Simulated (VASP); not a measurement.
# Si2Ni: single point with PBE

The system is Si2Ni.

```xyz
3
Lattice="0.0000 2.7232 2.7232 2.7232 0.0000 2.7232 2.7232 2.7232 0.0000" Properties=species:S:1:pos:R:3 pbc="T T T"
Ni    0.0000    0.0000    0.0000
Si    1.3616    1.3616    1.3616
Si    4.0848    4.0848    4.0848
```

```json
{
 "Program": "VASP 6.6.1",
 "Task": "single point",
 "Functional": "PBE",
 "Potentials or basis": "VASP PAW PBE potentials, release 64 (Ni, Si)",
 "Cutoff": "600 eV",
 "k mesh": "14 × 14 × 14",
 "Occupations": "gaussian, width 0.1 eV",
 "Spin": "no spin polarisation"
}
```

```yaml
Pressure: -0.1 GPa
Band_gap_on_the_k_mesh: zero (bands 9 and 10 overlap by 2.14 eV)
```

Levels at points of the mesh, in eV from the Fermi level:
| k point | band 7 | band 8 | band 9 | band 10 | band 11 | band 12 |
| --- | --- | --- | --- | --- | --- | --- |
| (0.00, 0.00, 0.00) | -0.49 | 1.66 | 1.66 | 1.66 | 2.31 | 2.31 |
| (0.50, 0.00, 0.00) | -3.22 | -1.40 | -1.40 | 1.74 | 1.78 | 1.78 |
| (0.50, 0.50, 0.00) | -3.49 | -3.33 | -3.01 | -0.46 | 1.45 | 7.73 |

It took 54 s on 1 thread of Intel Xeon 8481C, on a shared host, peak memory 0.22 GiB.

Spin polarisation is off, so any magnetic state and its effect on volume and gap are missing.
